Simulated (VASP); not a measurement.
Wanted: the native input for a VASP 6.6.1 run.

```yaml
Task: single point
Functional: PBE
Potentials_or_basis: VASP PAW PBE potentials, release 64 (Al, Sr_sv, O)
Cutoff: 520 eV
k_mesh: 1 × 1 × 1, shifted
Occupations: fermi-dirac, width 0.01 eV
Spin: no spin polarisation
Dipole_correction: no
Further_INCAR_settings: LREAL = Auto; ALGO = Normal; EDIFF = 1e-06; NBANDS = 126
```

The structure of SrAl15O24 (a cell with a defect) lies in POSCAR:

```
SrAl15O24
1.0
    2.4039417600      1.3879164200      4.3742070900
   -4.8078835200      2.7758328500      8.7484141900
    0.0000000000     -5.5516656900      8.7484141900
Al Sr O
15 1 24
Direct
    0.6799275447      0.3221293108      0.3255975389
    0.1478371432      0.0777421657      0.0726397732
    0.3514803402      0.1777460030      0.1743514435
    0.6376441019      0.3193199939      0.8336351448
    0.8366453960      0.4290598222      0.9311437613
    0.1604459487      0.0627317511      0.5763860661
    0.3658516213      0.1720979031      0.6785644530
    0.6339212432      0.8368980699      0.3185760744
    0.8609424804      0.9259629935      0.4205534191
    0.1416774792      0.5781499721      0.0681740105
    0.3462448622      0.6818396137      0.1724039448
    0.6485939288      0.8228096892      0.8251408196
    0.8501245883      0.9282886434      0.9250433781
    0.1342372412      0.5725732903      0.5770523015
    0.3404792809      0.6730085102      0.6814036997
    0.9058504103      0.4414645916      0.4410029547
    0.4488450633      0.0249515725      0.3726250086
    0.9567741880      0.1225398263      0.2766834089
    0.0622457852      0.3780779535      0.2065988609
    0.7471987174      0.2232458593      0.0278343965
    0.3536760739      0.2260079154      0.4776247279
    0.5414209121      0.4723079165      0.1306289618
    0.4447299520      0.0285459015      0.8745406914
    0.9475339886      0.1244480119      0.7763889490
    0.0408613857      0.3741485362      0.7155009492
    0.7705617567      0.2051395917      0.5338648533
    0.2376701458      0.2781365029      0.9727532196
    0.4685139282      0.4715566638      0.6672626409
    0.3968371985      0.5253736185      0.3790003450
    0.9345066778      0.6746852632      0.2306074397
    0.0615407291      0.8806487242      0.2194707570
    0.7429190125      0.7244765141      0.0241416220
    0.2520518399      0.7726010577      0.4701344501
    0.5547908740      0.9815640691      0.1178388262
    0.4399651357      0.5287829537      0.8778161339
    0.9149099214      0.6287384935      0.7809878327
    0.0533848672      0.8708805333      0.7224575030
    0.7450684466      0.7132249473      0.5235082722
    0.2540369363      0.7855036480      0.9579786633
    0.5663010030      0.9500008078      0.6287773900
```

One way to write it, as run:

INCAR

```
PREC = Accurate
ENCUT = 520
EDIFF = 1E-6
ISMEAR = -1
SIGMA = 0.01
LREAL = Auto
LASPH = T
NELM = 120
ALGO = Normal
ISIF = 2
LWAVE = F
LCHARG = T
GGA = PE
LELF = T
LVHAR = T
NBANDS = 126
GGA_COMPAT = F
```

KPOINTS

```
Automatic mesh
0
Gamma
  1 1 1
  0.25 0.25 0.25
```

Potentials or basis: VASP PAW PBE potentials, release 64 (Al, Sr_sv, O).

Command:

```sh
$ cat potpaw_PBE.64/Al/POTCAR potpaw_PBE.64/Sr_sv/POTCAR potpaw_PBE.64/O/POTCAR > POTCAR
$ mpirun -np 1 vasp_std > vasp.out
```

Results of the run:

| Item | Value |
| --- | --- |
| Pressure | 11.0 GPa |
| Largest force | 0.141 eV/Å |
| Band gap on the k mesh | zero (an odd number of electrons rules out a gap without spin polarisation) |

Caveat: the k points lie up to 1.22 Å⁻¹ apart, too coarse for converged energies and pressures of a metal; an odd number of electrons without spin polarisation forces a metal; a magnetic or distorted state may lie lower.

Wall time 7.4 min on 1 thread of Intel Xeon 8481C (shared host), peak memory 0.55 GiB.
